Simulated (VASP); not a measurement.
KMnF3:

```
K Mn F
1.0
     4.18930    0.00000    0.00000
     0.00000    4.18930    0.00000
     0.00000    0.00000    4.18930
K Mn F
1 1 3
Direct
  0.50000 0.50000 0.50000
  0.00000 0.00000 0.00000
  0.50000 0.00000 0.00000
  0.00000 0.50000 0.00000
  0.00000 0.00000 0.50000
```

Base run:

- Program: VASP 6.6.1
- Functional: r2SCAN
- Potentials or basis: VASP PAW PBE potentials, release 64 (K_sv, Mn_pv, F)
- Cutoff: 520 eV
- k mesh: 6 × 6 × 6
- Occupations: fermi-dirac, width 0.1 eV
- Spin: collinear spin, ferromagnetic start
- Starting moments: [0.0, 2.8, 0.0, 0.0, 0.0] μB
- Hubbard terms: Mn d U = 6.0 eV

Its results: band gap on the k mesh 3.91 eV (least direct gap 6.66 eV); pressure 0.8 GPa; net moment 5.00 μB per cell; site moments K -0.00; Mn +4.75; F +0.03 μB.

Problem. After a change of settings the same cell gave: band gap on the k mesh 3.34 eV (least direct gap 5.94 eV); pressure 0.6 GPa; net moment 5.00 μB per cell; site moments K -0.00; Mn +4.71; F +0.04 μB. Which change was it?
A. hubbard terms from Mn d U = 6.0 eV to Mn d U = 4.0 eV
B. hubbard terms from Mn d U = 6.0 eV to none; further incar settings from ALGO = Normal; EDIFF = 1e-06; NBANDS = 34 to ALGO = Normal; EDIFF = 1e-07; NBANDS = 34
C. hubbard terms from Mn d U = 6.0 eV to Mn d U = 2.0 eV

Solution. A.

Caveats: the PAW data sets were made with another functional, which shifts forces and pressure a little; a cell with one magnetic atom can't hold antiferromagnetic order, which such compounds often take.

Wall times with 5 atoms in the input: r2SCAN+U single point (3 runs), 4.2 to 4.5 min each; r2SCAN single point, 5 min. They ran on one MPI rank of Intel Xeon Platinum 8259CL (Skylake/Cascade Lake). Launch command: `mpirun -np 1 vasp_std > vasp.out`. The times give a sense of scale, and aren't a controlled comparison. The hosts were shared with other jobs, which can slow a run.
